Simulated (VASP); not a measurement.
# SrMg (P-6m2) in VASP: single point with LDA

Aim: the single point of SrMg with LDA.

Everything below comes from runs of VASP 6.6.1. Logs are shortened: lines on timing, memory, paths and dates and some standing lists are left out, and cuts for length are marked.

**1. The cell of the first run**

The structure is hexagonal, space group P-6m2 (No. 187). Conventional cell: a = 4.052 Å, b = 4.052 Å, c = 5.589 Å, α = 90.00°, β = 90.00°, γ = 120.00°. Within 4.8 Å of Sr (site symmetry -6m2) lie 6 Mg at 3.64 Å and 6 Sr at 4.05 Å. Mg (site symmetry -6m2) has 6 Sr at 3.64 Å and 6 Mg at 4.05 Å within 4.8 Å.

**2. Single point, LDA**

Input file INCAR:

```
SYSTEM = SrMg
PREC = Accurate
ENCUT = 600
EDIFF = 1E-6
ISMEAR = 0
SIGMA = 0.15
LREAL = .FALSE.
LASPH = .TRUE.
NELM = 120
ALGO = Normal
ISIF = 2
LWAVE = .FALSE.
LCHARG = .FALSE.
GGA = CA
NBANDS = 13
GGA_COMPAT = .FALSE.
```

Input file KPOINTS:

```
Automatic mesh
0
G
  15 15 10
  0 0 0
```

Input file POSCAR:

```
SrMg
1.0
    4.0516743361      0.0000000000      0.0000000000
   -2.0258371681      3.5088529029      0.0000000000
    0.0000000000      0.0000000000      5.5893800000
Sr Mg
1 1
Direct
    0.0000000000      0.0000000000      0.0000000000
    0.6666666667      0.3333333333      0.5000000000
```

Potentials or basis: VASP PAW LDA potentials, release 64 (Sr_sv, Mg).

Started as:

```console
$ cat potpaw_LDA.64/Sr_sv/POTCAR potpaw_LDA.64/Mg/POTCAR > POTCAR
$ mpirun -np 1 vasp_std > vasp.out
```

OUTCAR:

```text
SYSTEM = SrMg
   PREC = Accurate
   ENCUT = 600
   EDIFF = 1E-6
   ISMEAR = 0
   LREAL = .FALSE.
   LASPH = .TRUE.
   NELM = 120
   ISIF = 2
   GGA = CA

 ion  position               nearest neighbor table
   1  0.000  0.000  0.000-   2 3.64   2 3.64   2 3.64   2 3.64   2 3.64   2 3.64
   2  0.667  0.333  0.500-   1 3.64   1 3.64   1 3.64   1 3.64   1 3.64   1 3.64

  LATTYP: Found a hexagonal cell.
 ALAT       =     4.0516743361
 C/A-ratio  =     1.3795235096

  Lattice vectors:

 A1 = (   4.0516743361,   0.0000000000,   0.0000000000)
 A2 = (  -2.0258371681,   3.5088529029,   0.0000000000)
 A3 = (   0.0000000000,   0.0000000000,   5.5893800000)

Analysis of symmetry for initial positions (statically):
=====================================================================
 Subroutine PRICEL returns:
 Original cell was already a primitive cell.

 Routine SETGRP: Setting up the symmetry group for a
 hexagonal supercell.

 Subroutine GETGRP returns: Found 12 space group operations
 (whereof 12 operations were pure point group operations)
 out of a pool of 24 trial point group operations.

The static configuration has the point symmetry D_3h.

Analysis of symmetry for dynamics (positions and initial velocities):
=====================================================================
 Subroutine PRICEL returns:
 Original cell was already a primitive cell.

 Routine SETGRP: Setting up the symmetry group for a
 hexagonal supercell.

 Subroutine GETGRP returns: Found 12 space group operations
 (whereof 12 operations were pure point group operations)
 out of a pool of 24 trial point group operations.

The dynamic configuration has the point symmetry D_3h.

 Subroutine INISYM returns: Found 12 space group operations
 (whereof 12 operations are pure point group operations),
 and found     1 'primitive' translations

----------------------------------------------------------------------------------------

                                     Primitive cell

  volume of cell :      79.4627

  direct lattice vectors                    reciprocal lattice vectors
     4.051674336  0.000000000  0.000000000     0.246811544  0.142496712  0.000000000
    -2.025837168  3.508852903  0.000000000     0.000000000  0.284993423  0.000000000
     0.000000000  0.000000000  5.589380000     0.000000000  0.000000000  0.178910720

  length of vectors
     4.051674336  4.051674336  5.589380000     0.284993423  0.284993423  0.178910720

  position of ions in fractional coordinates (direct lattice)
     0.000000000  0.000000000  0.000000000
     0.666666667  0.333333333  0.500000000

[... 87 lines left out ...]
   NELECT =      12.0000    total number of electrons
   NUPDOWN=      -1.0000    fix difference up-down
   EMIN   =  10.00;   EMAX   =-10.00  energy-range for DOS
   EFERMI =   0.00;   METHOD = LEGACY
   ISMEAR =     0;   SIGMA  =   0.15  broadening in eV -4-tet -1-fermi 0-gaus
   EFERMI_NEDOS =   21; number of points for ismear=-14 and -15
   IALGO  =     38    algorithm
   IMIX   =      4    mixing-type and parameters
     AMIX     =   0.40;   BMIX     =  1.00
     AMIX_MAG =   1.60;   BMIX_MAG =  1.00
  volume/ion in A,a.u.               =      39.73       268.12
  Fermi-wavevector in a.u.,A,eV,Ry     =   0.871795  1.647453 10.340777  0.760026
  Thomas-Fermi vector in A             =   1.990953
   LORBIT       =      0    0 simple, 1 ext, 2 COOP (PROOUT), +10 PAW based schemes
   GGA     = CA    functional components
   LHFCALC =     F    Hartree Fock is set to
   AEXX    =    0.0000 exact exchange contribution
   IVDW    =     0    specifies the selected vdW correction
   LEPSILON=     F    determine dielectric tensor
   LRPA    =     F    only Hartree local field effects (RPA)
 non-spin polarized calculation
 Gauss-broadening in eV      SIGMA  =   0.15
  energy-cutoff  :      600.00
  volume of cell :       79.46
 maximum number of plane-waves:      2668
   NGX = 17   NGY = 17   NGZ = 23

 number of electron      12.0000000 magnetization

 Free energy of the ion-electron system (eV)
  ---------------------------------------------------
  ext. energy  EPLUGINS =         0.00000000
  ---------------------------------------------------
  free energy    TOTEN  =        -3.48024249 eV

  energy without entropy =       -3.46290327  energy(sigma->0) =       -3.47157288

 E-fermi :   1.5121     XC(G=0):  -7.8618

 val. band max:        1.4936756575   @ k =   0.3333   0.2000   0.5000
 cond. band min:       1.5385643739   @ k =   0.3333   0.2667   0.5000
 fundamental gap:      0.0448887165
 Fermi energy:         1.5121082912

 k-point     1 :       0.0000    0.0000    0.0000
  band No.  band energies     occupation
      1     -34.5647      2.00000
      2     -16.6895      2.00000
      3     -16.5444      2.00000
      4     -16.5444      2.00000
      5      -3.2003      2.00000
      6       1.0009      2.00000
      7       1.9634      0.00002
      8       4.0152      0.00000
      9       4.0152      0.00000
     10       5.7314      0.00000
     11       5.7314      0.00000
     12       7.1764      0.00000
     13       8.4362      0.00000
[... 354 lines left out ...]
  band No.  band energies     occupation
      1     -34.5432      2.00000
      2     -16.7790      2.00000
      3     -16.6655      2.00000
      4     -16.6452      2.00000
      5      -0.1524      2.00000
      6       0.5524      2.00000
      7       1.9871      0.00001
      8       2.0692      0.00000
      9       3.5763      0.00000
     10       4.4350      0.00000
     11       4.8233      0.00000
     12       6.6304      0.00000
     13       6.7796      0.00000

 [... further k-points ...]

------------------------ aborting loop because EDIFF is reached ----------------------------------------

  FORCE on cell =-STRESS in cart. coord.  units (eV):
  Direction    XX          YY          ZZ          XY          YZ          ZX
  --------------------------------------------------------------------------------------
  -------------------------------------------------------------------------------------
  Total       -0.7958624     -0.7958624     -0.8199034      0.0000000     -0.0000000      0.0000000
  in kB      -16.0466826    -16.0466826    -16.5314121      0.0000000     -0.0000000      0.0000000
  external PRESSURE =     -16.2082591 kB  Pullay stress =       0.0000000 kB

 VOLUME and BASIS-vectors are now :
 -----------------------------------------------------------------------------
  energy-cutoff  :      600.00
  volume of cell :       79.46
      direct lattice vectors                 reciprocal lattice vectors
     4.051674336  0.000000000  0.000000000     0.246811544  0.142496712  0.000000000
    -2.025837168  3.508852903  0.000000000     0.000000000  0.284993423  0.000000000
     0.000000000  0.000000000  5.589380000     0.000000000  0.000000000  0.178910720

 POSITION                                       TOTAL-FORCE (eV/Angst)
 -----------------------------------------------------------------------------------
      0.00000      0.00000      0.00000        -0.000000      0.000000      0.000000
      2.02584      1.16962      2.79469         0.000000     -0.000000      0.000000
 -----------------------------------------------------------------------------------
    total drift:                                0.000000     -0.000000     -0.000000

  FREE ENERGIE OF THE ION-ELECTRON SYSTEM (eV)
  ---------------------------------------------------
  free  energy   TOTEN  =        -3.4802424884 eV

  energy  without entropy=       -3.4629032708  energy(sigma->0) =       -3.47157288
```

OSZICAR:

```text
N       E                     dE             d eps       ncg     rms          rms(c)
DAV:   1     0.448939511070E+02    0.44894E+02   -0.54450E+03  4212   0.855E+02
DAV:   2    -0.992139407930E+00   -0.45886E+02   -0.44552E+02  5117   0.157E+02
DAV:   3    -0.344281251166E+01   -0.24507E+01   -0.24219E+01  6963   0.270E+01
DAV:   4    -0.353823379509E+01   -0.95421E-01   -0.95315E-01  5404   0.471E+00
DAV:   5    -0.353994711105E+01   -0.17133E-02   -0.17132E-02  6437   0.594E-01    0.147E+01
DAV:   6    -0.348910230152E+01    0.50845E-01   -0.92814E-02  5097   0.132E+00    0.755E+00
DAV:   7    -0.348174048223E+01    0.73618E-02   -0.44627E-02  5391   0.123E+00    0.767E-01
DAV:   8    -0.348020464167E+01    0.15358E-02   -0.68118E-03  5170   0.385E-01    0.209E-01
DAV:   9    -0.348024014737E+01   -0.35506E-04   -0.24287E-04  5486   0.940E-02    0.426E-02
DAV:  10    -0.348024270407E+01   -0.25567E-05   -0.55187E-05  6501   0.262E-02    0.143E-02
DAV:  11    -0.348024248844E+01    0.21563E-06   -0.23433E-06  5399   0.106E-02
   1 F= -.34802425E+01 E0= -.34715729E+01  d E =-.173392E-01
```

It took 2.2 min on 1 thread of Intel Xeon 8481C, shared host; peak memory 0.36 GiB.

Results:

```
Free energy            : -3.4802 eV
Pressure               : -1.6 GPa
Band gap on the k mesh : zero (bands 6 and 7 overlap by 0.79 eV)
```

The gap in the log of VASP goes by the Fermi energy; the results here count the filled bands.